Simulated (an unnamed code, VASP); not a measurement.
## SiO2 in VASP and in the unnamed code

Contents of POSCAR:

```
SiO2
1.0
   -2.4772904627      2.4772904627      3.6556712422
    2.4772904627     -2.4772904627      3.6556712422
    2.4772904627      2.4772904627     -3.6556712422
Si O
2 4
Direct
    0.0000000000      0.0000000000      0.0000000000
    0.7500000000      0.2500000000      0.5000000000
    0.3750000000      0.2217861300      0.3467861300
    0.9717861300      0.6250000000      0.8467861300
    0.7782138700      0.1250000000      0.1532138700
    0.8750000000      0.0282138700      0.6532138700
```

Contents of INCAR.step1:

```
SYSTEM = SiO2
  PREC = Accurate
  ENCUT = 600
  ISMEAR = 0
  SIGMA = 0.02
  LREAL = .False.
  LASPH = .True.
  NELM = 60
  GGA = PE
  ALGO = Normal
  EDIFF = 1E-4
  LWAVE = .True.
  LCHARG = .False.
```

The input INCAR.step2:

```
SYSTEM = SiO2
  PREC = Accurate
  ENCUT = 600
  EDIFF = 1E-7
  ISMEAR = 0
  SIGMA = 0.02
  LREAL = .False.
  LASPH = .True.
  NELM = 60
  ALGO = Normal
  ISIF = 3
  LWAVE = .False.
  LCHARG = .False.
  METAGGA = R2SCAN
  LMIXTAU = .True.
  IBRION = 2
  NSW = 100
  EDIFFG = -0.005
  ISTART = 1
```

Contents of KPOINTS:

```
Automatic mesh
0
Gamma
  6 6 6
  0 0 0
```

Input for the unnamed code:

```yaml
crystal:
  lattice:
    - [-2.4772904627, 2.4772904627, 3.6556712422]
    - [2.4772904627, -2.4772904627, 3.6556712422]
    - [2.4772904627, 2.4772904627, -3.6556712422]
  atoms:
    - { symbol: Si, position: [0.0, 0.0, 0.0] }
    - { symbol: Si, position: [0.75, 0.25, 0.5] }
    - { symbol: O, position: [0.375, 0.22178613, 0.34678613] }
    - { symbol: O, position: [0.97178613, 0.625, 0.84678613] }
    - { symbol: O, position: [0.77821387, 0.125, 0.15321387] }
    - { symbol: O, position: [0.875, 0.02821387, 0.65321387] }
basis:
  ecutwfc: 500
kpoints:
  mp_grid: { grid: [6, 6, 6] }
hamiltonian:
  xc: r2scan
scf:
  occupations: { method: gaussian, width: 0.02 }
output:
  forces: true
  stress: true
  eigenvalues: true
relax:
  adjacent_minimum: "off"
  f_tol: 0.005
  max_steps: 80
  cell: { stress_tol: 0.05 }
```

Alike in both runs: task relaxation of cell and atoms; functional r2SCAN; k mesh 6 × 6 × 6; occupations gaussian, width 0.02 eV; no spin polarisation.

|  | VASP | unnamed code |
| --- | --- | --- |
| version | VASP 6.6.1 | unnamed code |
| potentials or method | VASP PAW PBE potentials, release 64 (Si, O) | scalar-relativistic, plane waves, PAW |
| plane-wave cutoff (eV) | 600 | 500 |
| valence electrons in the cell | 32 | 32 |

|  | VASP | unnamed code | unnamed code less VASP |
| --- | --- | --- | --- |
| gap on the k mesh at the Fermi level, each at its own relaxed structure (eV) | 6.55 | 6.55 | +0.005 |
| relaxed volume (Å³/atom) | 14.96 | 14.93 | -0.022 |
| relaxed length of the cell vector where the two differ most in proportion (Å) | 5.063 | 5.063 | -0.0005 |

VASP's potentials were made for PBE, not for r2SCAN.

Noted on VASP's run: the relaxation stopped at its first step, so nothing moved.

Time and hardware:

|  | VASP | unnamed code |
| --- | --- | --- |
| wall time | not given | 31 s |
| run on | 1 core | 1 thread |
| processor | Intel Xeon 8259CL | Intel Xeon Platinum 8488C (Sapphire Rapids) |
| launch command | `mpirun -np 1 vasp_std > vasp.out` | `dft run input.yaml --threads 1 --pin off --max-ram 2560MiB --backend cpu --events-out ev --progress --plain --runs-dir out` |

Each run was timed once on a shared host, so it is rough. The unnamed code's time covers its whole relaxation, of 4 steps. The unnamed code was a development build. These times show the scale of the cost.
